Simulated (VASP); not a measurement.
Set up this calculation in VASP 6.6.1, as the native input.

```
Task                   : single point
Functional             : PBE
Potentials or basis    : VASP PAW PBE potentials, release 64 (Ir)
Cutoff                 : 520 eV
k mesh                 : 24 × 24 × 12
Occupations            : gaussian, width 0.15 eV
Spin                   : no spin polarisation
Dipole correction      : no
Further INCAR settings : ALGO = Fast; EDIFF = 1e-06; NBANDS = 16
```

The structure of Ir lies in POSCAR:

```
Ir
1.0
    2.9045393760      0.0000000000      0.0000000000
   -1.4522696880      2.5154048859      0.0000000000
    0.0000000000      0.0000000000      4.0040891810
Ir
2
Direct
    0.6666666667      0.3333333333      0.7500000000
    0.3333333333      0.6666666667      0.2500000000
```

This isn't the form of Ir at room conditions, which is fcc.

This cell differs from its parent crystal: ratio of the length along z to the lengths across it x 0.85, volume and fractional coordinates fixed.

One way to write it, as run:

INCAR

```
ALGO     = Fast           # electronic algorithm
EDIFF    = 1E-6           # SCF threshold, eV
ENCUT    = 520            # plane-wave cutoff, eV
GGA      = PE             # functional
ISIF     = 2              # what is computed and relaxed
ISMEAR   = 0              # smearing method
LASPH    = True           # aspherical terms in the spheres
LCHARG   = False          # write CHGCAR
LREAL    = False          # projectors in reciprocal space
LWAVE    = False          # write WAVECAR
NBANDS   = 16             # bands
NELM     = 60             # most SCF steps
PREC     = Accurate       # precision mode
SIGMA    = 0.15           # smearing width, eV
```

KPOINTS

```
k-points
0
Gamma
  24 24 12
```

Potentials or basis: VASP PAW PBE potentials, release 64 (Ir).

Launch:

```console
$ cat potpaw_PBE.64/Ir/POTCAR > POTCAR
$ mpirun -np 1 vasp_std > vasp.out
```

Results of the run:

```json
{"Pressure": "9.3 GPa", "Band gap on the k mesh": "zero (bands 9 and 10 overlap by 2.26 eV)"}
```

Caveat: the stress differs along the axes, from -5 to 38 GPa; spin-orbit coupling is left out, which moves the levels of the heavy elements.

It took 2.1 min on 1 thread of Intel(R) Xeon(R) 6975P-C (Granite Rapids), with other jobs on the host, peak memory 0.29 GiB.
